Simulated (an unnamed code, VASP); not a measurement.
**MnAs in VASP and in the unnamed code**

```
Mn As
1.0
     3.70740    0.02050    0.01270
    -1.83595    3.23443    0.02595
     0.01949    0.05721    5.75070
Mn As
2 2
Direct
  0.00356 0.99852 0.99267
  0.99235 0.99784 0.50276
  0.32993 0.66051 0.24784
  0.67385 0.33147 0.75106
```

Alike in both runs: task single point; functional PBEsol; dispersion D4; k mesh 5 × 5 × 3; collinear spin.

```csv
,VASP,unnamed code
version,VASP 6.6.1,unnamed code
potentials or method,"VASP PAW PBE potentials, release 64 (Mn_pv, As), cutoff 520 eV","plane waves, PAW"
occupations,"methfessel-paxton of order 1, width 0.1 eV",methfessel-paxton of order 1
valence electrons in the cell,36,60
```

|  | VASP | unnamed code | unnamed code less VASP |
| --- | --- | --- | --- |
| pressure (GPa) | -10.0 | -10.1 | -0.17 |
| traceless stress, the component that is largest in VASP (GPa) | -2.49 | -2.44 | +0.045 |
| rms of the force components (eV/Å) | 0.153 | 0.153 | +0.0005 |
| net moment per atom (μB) | 1.66 | 1.67 | +0.005 |
| size of the moment on the site where the two differ most (μB) | 3.31 | 3.25 | -0.059 |

VASP's potentials were made for PBE, not for PBEsol. Site moments also hang on the region over which each program counts them. Atom by atom the forces differ by 0.001 eV/Å (rms over components). VASP's potentials hold 36 valence electrons a cell and the unnamed code's 60, so a difference there can come from the potentials and not from the codes. The unnamed code's warnings: given moment on shells, stability check not made, stress scf threshold loose.

The k mesh is coarse, so the values compare programs but aren't converged.
